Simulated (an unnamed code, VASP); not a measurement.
**Two plane-wave programs on Na2H3**

```
Na H
1.0
     2.68045    1.54756    4.87883
    -2.68045    1.54756    4.87883
     0.00000   -3.09512    4.87883
Na H
4 6
Direct
  0.85218 0.85218 0.85218
  0.64782 0.64782 0.64782
  0.14782 0.14782 0.14782
  0.35218 0.35218 0.35218
  0.05625 0.44375 0.75000
  0.75000 0.05625 0.44375
  0.44375 0.75000 0.05625
  0.94375 0.55625 0.25000
  0.25000 0.94375 0.55625
  0.55625 0.25000 0.94375
```

Alike in both runs: task relaxation of cell and atoms; functional PBE; k mesh 6 × 6 × 6; occupations gaussian, width 0.1 eV; no spin polarisation.

```csv
,VASP,unnamed code
version,VASP 6.6.1,unnamed code
potentials or method,"VASP PAW PBE potentials, release 64 (Na_pv, H)","scalar-relativistic, plane waves, PAW"
plane-wave cutoff (eV),600,420
valence electrons in the cell,34,42
```

```csv
,VASP,unnamed code,unnamed code less VASP
"gap on the k mesh at the Fermi level, each at its own relaxed structure (eV)",none,none,-
relaxed volume (Å³/atom),14.49,13.98,-0.509
relaxed length of the cell vector where the two differ most in proportion (Å),5.906,5.605,-0.3008
```

A gap of «none» marks a metal or a gap that the smearing closes. One of these differences is far larger than is usual between the two programs; its cause wasn't traced. VASP's potentials hold 34 valence electrons a cell and the unnamed code's 42, so a difference there can come from the potentials and not from the codes.

Noted on VASP's run: the volume moved by over 15 %.

Time and hardware:

- unnamed code: 91 s of wall time on 1 thread of an Intel Xeon Platinum 8259CL (Skylake/Cascade Lake), started by `dft run input.yaml --threads 1 --pin off --max-ram 2560MiB --backend cpu --events-out ev --progress --plain --runs-dir out`.

Each run was timed once on a host shared with other jobs, which can slow it. The unnamed code's time covers its whole relaxation, of 8 steps. The unnamed code was a development build.
